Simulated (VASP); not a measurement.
A run of VASP 6.6.1 is set up as follows.

INCAR

```
PREC = Accurate
ENCUT = 500
EDIFF = 1E-7
ISMEAR = 0
SIGMA = 0.1
LREAL = F
LASPH = T
NELM = 200
ALGO = Normal
ISIF = 3
LWAVE = F
LCHARG = F
GGA = PE
IBRION = 2
NSW = 90
EDIFFG = -0.04
GGA_COMPAT = F
NELMIN = 4
LMAXMIX = 6
```

KPOINTS

```
Automatic mesh
0
Gamma
  4 4 4
```

The input POSCAR:

```
La
1.0
    4.7599534400      0.0000000000      0.0000000000
    0.0000000000      4.7599534400      0.0000000000
    0.0000000000      0.0000000000      4.7599534400
La
3
Direct
    0.0000000000      0.5000000000      0.5000000000
    0.5000000000      0.0000000000      0.5000000000
    0.5000000000      0.5000000000      0.0000000000
```

Potentials or basis: VASP PAW PBE potentials, release 64 (La).

Launch:

```console
$ cat potpaw_PBE.64/La/POTCAR > POTCAR
$ mpirun -np 1 vasp_std > vasp.out
```

(1) Predict the band gap on the k mesh.

(2) Predict the relaxed cell.

(3) Estimate the relaxed volume.

## Answers

(1) zero (an odd number of electrons rules out a gap without spin polarisation).

(2) a = 5.028 Å, b = 5.028 Å, c = 5.028 Å, α = 90.00°, β = 90.00°, γ = 90.00°.

(3) 42.37 Å³/atom.

Caveat: the volume moved by over 15 % at a fixed basis, so the end points are rough; spin-orbit coupling is left out, which moves the levels of the heavy elements.

Timing: the PBE cell relaxation behind this (3 atoms in its input) took 65 s (wall time) on one MPI rank of Intel Xeon 8481C. The host was shared with other jobs, which can slow a run.
